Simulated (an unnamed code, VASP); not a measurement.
One calculation of MgO, two programs

File INCAR:

```
SYSTEM = MgO
PREC     = Accurate       ! precision mode
ENCUT    = 600            ! plane-wave cutoff, eV
EDIFF    = 1E-6           ! SCF threshold, eV
ISMEAR   = 0              ! smearing method
SIGMA    = 0.1            ! smearing width, eV
LREAL    = .False.        ! projectors in reciprocal space
LASPH    = .True.         ! aspherical terms in the spheres
NELM     = 120            ! most SCF steps
ALGO     = Normal         ! electronic algorithm
ISIF     = 2              ! what is computed and relaxed
LWAVE    = .False.        ! write WAVECAR
LCHARG   = .False.        ! write CHGCAR
GGA      = CA             ! functional
NBANDS   = 16             ! bands
GGA_COMPAT= .False.
```

Contents of KPOINTS:

```
Automatic mesh
0
Gamma
  6 6 4
  0 0 0
```

File POSCAR:

```
MgO
1.0
    3.3077869900      0.0000000000      0.0000000000
   -1.6538934900      2.8646275600      0.0000000000
    0.0000000000      0.0000000000      4.9828816700
Mg O
2 2
Direct
    0.3333333300      0.6666666700      0.0021597400
    0.6666666700      0.3333333300      0.5021597400
    0.3333333300      0.6666666700      0.4024402600
    0.6666666700      0.3333333300      0.9024402600
```

Input for the unnamed code:

```yaml
crystal:
  lattice:
    - [3.30778699, 0.0, 0.0]
    - [-1.65389349, 2.86462756, 0.0]
    - [0.0, 0.0, 4.98288167]
  atoms:
    - { symbol: Mg, position: [0.33333333, 0.66666667, 0.00215974] }
    - { symbol: Mg, position: [0.66666667, 0.33333333, 0.50215974] }
    - { symbol: O, position: [0.33333333, 0.66666667, 0.40244026] }
    - { symbol: O, position: [0.66666667, 0.33333333, 0.90244026] }
basis:
  ecutwfc: 420
kpoints:
  mp_grid: { grid: [6, 6, 4] }
hamiltonian:
  xc: lda
  pseudopotentials: { kind: paw, paw: { folder: soft_1 } }
scf:
  occupations: { method: gaussian, width: 0.1 }
output:
  forces: true
  stress: true
  eigenvalues: true
```

Alike in both runs: task single point; functional LDA; k mesh 6 × 6 × 4; occupations gaussian, width 0.1 eV; no spin polarisation.

|  | VASP | unnamed code |
| --- | --- | --- |
| version | VASP 6.6.1 | unnamed code |
| potentials or method | VASP PAW LDA potentials, release 64 (Mg, O), cutoff 600 eV | scalar-relativistic, plane waves, PAW |
| valence electrons in the cell | 16 | 32 |

```csv
,VASP,unnamed code,unnamed code less VASP
gap on the k mesh at the Fermi level (eV),3.36,3.36,+0.005
least direct gap on the mesh (eV),3.36,3.36,+0.005
pressure (GPa),-5.6,-4.2,+1.39
"traceless stress, the component that is largest in VASP (GPa)",0.47,0.33,-0.143
rms of the force components (eV/Å),0.028,0.022,-0.0057
```

LDA's correlation is that of Perdew and Zunger in VASP and of Perdew and Wang (1992) in the unnamed code. Atom by atom the forces differ by 0.006 eV/Å (rms over components). VASP's potentials hold 16 valence electrons a cell and the unnamed code's 32, so a difference there can come from the potentials and not from the codes.

Time and hardware:

- unnamed code: 1.1 s of wall time on 2 threads of an Intel Xeon at 2.3 GHz, started by `dft run input.yaml --threads 2 --pin off --max-ram 6144MiB --backend cpu --events-out ev --progress --plain --runs-dir out`.

Each run was timed once on a shared host, so it is rough. A run may also have computed things that aren't shown. The unnamed code was a development build.
